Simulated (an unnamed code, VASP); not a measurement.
# Two plane-wave programs on C

File INCAR:

```
PREC = Accurate
ENCUT = 520
EDIFF = 1E-6
ISMEAR = 0
SIGMA = 0.15
LREAL = False
LASPH = True
NELM = 80
ALGO = Fast
ISIF = 2
LWAVE = False
LCHARG = False
GGA = PE
NBANDS = 16
```

KPOINTS

```
Automatic mesh
0
Gamma
  18 18 6
```

File POSCAR:

```
C
1.0
    1.2908711330     -2.2357977242      0.0000000000
    1.2908711330      2.2357977242      0.0000000000
    0.0000000000      0.0000000000      8.7070207245
C
4
Direct
    0.0833329406      0.9166670594      0.7503043452
    0.5833329406      0.4166670594      0.2496956548
    0.9166670594      0.0833329406      0.2496956548
    0.4166670594      0.5833329406      0.7503043452
```

Input for the unnamed code:

```yaml
crystal:
  lattice:
    - [1.290871133, -2.2357977242, 0.0]
    - [1.290871133, 2.2357977242, 0.0]
    - [0.0, 0.0, 8.7070207245]
  atoms:
    - { symbol: C, position: [0.0833329406, 0.9166670594, 0.7503043452] }
    - { symbol: C, position: [0.5833329406, 0.4166670594, 0.2496956548] }
    - { symbol: C, position: [0.9166670594, 0.0833329406, 0.2496956548] }
    - { symbol: C, position: [0.4166670594, 0.5833329406, 0.7503043452] }
basis:
  ecutwfc: 520.0
kpoints:
  mp_grid: { grid: [18, 18, 6] }
hamiltonian:
  xc: pbe
  pseudopotentials: { kind: paw, paw: { folder: soft_1 } }
scf:
  occupations: { method: gaussian, width: 0.15 }
output:
  forces: true
  stress: true
  eigenvalues: true
```

Change from the starting cell: normal strain along x +0.0467, normal strain along y +0.0467.

Alike in both runs: task single point; functional PBE; k mesh 18 × 18 × 6; occupations gaussian, width 0.15 eV; no spin polarisation.

|  | VASP | unnamed code |
| --- | --- | --- |
| version | VASP 6.6.1 | unnamed code |
| potentials or method | VASP PAW PBE potentials, release 64 (C) | scalar-relativistic, plane waves, PAW |
| plane-wave cutoff (eV) | 520 | 520 |
| valence electrons in the cell | 16 | 16 |

```csv
,VASP,unnamed code,unnamed code less VASP
gap on the k mesh at the Fermi level (eV),none,none,-
least direct gap on the mesh (eV),0.00,0.00,0.000
pressure (GPa),-23.5,-23.7,-0.24
"traceless stress, the component that is largest in VASP (GPa)",23.43,23.74,+0.302
```

A gap of «none» marks a metal or a gap that the smearing closes. With one functional, cell and mesh, what is left measures potentials, basis and numerics.

A gap of «none» marks a metal or a gap under the smearing width.

How long it took:

|  | unnamed code | VASP |
| --- | --- | --- |
| wall time | 11 s | not given |
| run on | 2 threads | 1 core |
| processor | Arm Neoverse V1 | virtual AMD Turin |
| launch command | `dft run input.yaml --threads 2 --pin off --max-ram 4096MiB --backend cpu --events-out ev --progress --plain --runs-dir out` | `mpirun -np 1 vasp_std > vasp.out` |

Each time is that of a single run on a shared host, so it is rough. A run may also have computed things that aren't shown. The unnamed code was a development build.
